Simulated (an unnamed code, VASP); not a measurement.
## Hf3Cd in VASP and in the unnamed code

Contents of INCAR:

```
  PREC = Accurate
  ENCUT = 600
  EDIFF = 1E-7
  ISMEAR = 0
  SIGMA = 0.1
  LREAL = F
  LASPH = T
  NELM = 60
  ALGO = Normal
  ISIF = 3
  LWAVE = F
  LCHARG = F
  GGA = PE
  IBRION = 2
  NSW = 90
  EDIFFG = -0.04
```

KPOINTS

```
regular mesh
0
Gamma
  4 4 4
```

The input POSCAR:

```
Hf3Cd
1.0
    0.0000000000      3.8093458000      3.8093458000
    3.8093458000      0.0000000000      3.8093458000
    3.8093458000      3.8093458000      0.0000000000
Hf Cd
3 1
Direct
    0.2500000000      0.2500000000      0.2500000000
    0.7500000000      0.7500000000      0.7500000000
    0.5000000000      0.5000000000      0.5000000000
    0.0000000000      0.0000000000      0.0000000000
```

Input for the unnamed code:

```yaml
crystal:
  lattice:
    - [0.0, 3.8093458, 3.8093458]
    - [3.8093458, 0.0, 3.8093458]
    - [3.8093458, 3.8093458, 0.0]
  atoms:
    - { symbol: Hf, position: [0.25, 0.25, 0.25] }
    - { symbol: Hf, position: [0.75, 0.75, 0.75] }
    - { symbol: Hf, position: [0.5, 0.5, 0.5] }
    - { symbol: Cd, position: [0.0, 0.0, 0.0] }
basis:
  ecutwfc: 420
kpoints:
  mp_grid: { grid: [4, 4, 4] }
hamiltonian:
  xc: pbe
scf:
  occupations: { method: gaussian, width: 0.1 }
  lower_state_search: "off"
output:
  forces: true
  stress: true
  eigenvalues: true
relax:
  adjacent_minimum: "off"
  f_tol: 0.04
  max_steps: 70
  cell: { stress_tol: 0.4 }
```

Change from the starting cell: species swapped into the Rb3Cd type (Fm-3m, No. 225).

Alike in both runs: task relaxation of cell and atoms; functional PBE; k mesh 4 × 4 × 4; occupations gaussian, width 0.1 eV; no spin polarisation.

```csv
,VASP,unnamed code
version,VASP 6.6.1,unnamed code
potentials or method,"VASP PAW PBE potentials, release 64 (Hf_pv, Cd), cutoff 600 eV","scalar-relativistic, plane waves, PAW"
valence electrons in the cell,42,98
```

VASP gave:

| Property | Result |
| --- | --- |
| gap on the k mesh at the Fermi level, each at its own relaxed structure (eV) | none |
| relaxed volume (Å³/atom) | 21.49 |
| relaxed length of the cell vector where the two differ most in proportion (Å) | 4.954 |

**Question.** What did the unnamed code give for the same quantities?

**Answer.** gap on the k mesh at the Fermi level, each at its own relaxed structure (eV): none; relaxed volume (Å³/atom): 21.58; relaxed length of the cell vector where the two differ most in proportion (Å): 4.961.

A gap of «none» marks a metal or a gap that the smearing closes. VASP's potentials hold 42 valence electrons a cell and the unnamed code's 98, so a difference there can come from the potentials and not from the codes.

Spin-orbit coupling is off throughout. Noted on VASP's run: the volume moved by over 15 %.

Time and hardware:

- unnamed code: 19 s of wall time on 1 thread of an Arm Neoverse V2, started by `dft run input.yaml --threads 1 --pin off --max-ram 2048MiB --backend cpu --events-out ev --progress --plain --runs-dir out`.

Each run was timed once on a shared host, so it is rough. The unnamed code's time covers its whole relaxation, of 6 steps. The unnamed code was a development build. These times show the scale of the cost.
